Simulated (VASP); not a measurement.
Write the native input for VASP 6.6.1 that does the following.

```
Task                   : single point
Functional             : PBE
Potentials or basis    : VASP PAW PBE potentials, release 64 (K_sv, Na_pv, H, Cl)
Cutoff                 : 500 eV
k mesh                 : 4 × 4 × 3
Occupations            : gaussian, width 0.15 eV
Spin                   : no spin polarisation
Dipole correction      : no
Further INCAR settings : ALGO = Normal; EDIFF = 1e-06; NBANDS = 20
```

The structure of KNaHCl lies in POSCAR:

```
KNaHCl
1.0
    4.1968341313      0.0000000000      0.0000000000
   -2.0984170656      3.6345649731      0.0000000000
    0.0000000000      0.0000000000      7.3274930060
K Na H Cl
1 1 1 1
Direct
    0.0000000000      0.0000000000      1.1067745588
    0.6666666667      0.3333333333      0.5241255002
    0.3333333333      0.6666666667      0.3893237393
    0.6666666667      0.3333333333      0.8766762316
```

The cell was built from a structure type or drawn by symmetry, and may not be a known phase.

These files were run (other wordings do the same):

INCAR

```
PREC     = Accurate       # precision mode
ENCUT    = 500            # plane-wave cutoff, eV
EDIFF    = 1E-6           # SCF threshold, eV
ISMEAR   = 0              # smearing method
SIGMA    = 0.15           # smearing width, eV
LREAL    = False          # projectors in reciprocal space
LASPH    = True           # aspherical terms in the spheres
NELM     = 120            # most SCF steps
ALGO     = Normal         # electronic algorithm
ISIF     = 2              # what is computed and relaxed
LWAVE    = False          # write WAVECAR
LCHARG   = False          # write CHGCAR
GGA      = PE             # functional
NBANDS   = 20             # bands
GGA_COMPAT= False
```

KPOINTS

```
Automatic mesh
0
Gamma
  4 4 3
```

Potentials or basis: VASP PAW PBE potentials, release 64 (K_sv, Na_pv, H, Cl).

The run is started by

```console
$ cat potpaw_PBE.64/K_sv/POTCAR potpaw_PBE.64/Na_pv/POTCAR potpaw_PBE.64/H/POTCAR potpaw_PBE.64/Cl/POTCAR > POTCAR
$ mpirun -np 1 vasp_std > vasp.out
```

Results of the run:

- Pressure: 0.0 GPa
- Largest force: 0.066 eV/Å
- Band gap on the k mesh: 4.00 eV

Caveat: the k points lie up to 0.43 Å⁻¹ apart; an odd mesh through Γ misses points on the zone boundary, where band edges can lie.

It took 38 s on 1 thread of Intel Xeon 8259CL, with other jobs on the host, peak memory 0.23 GiB.
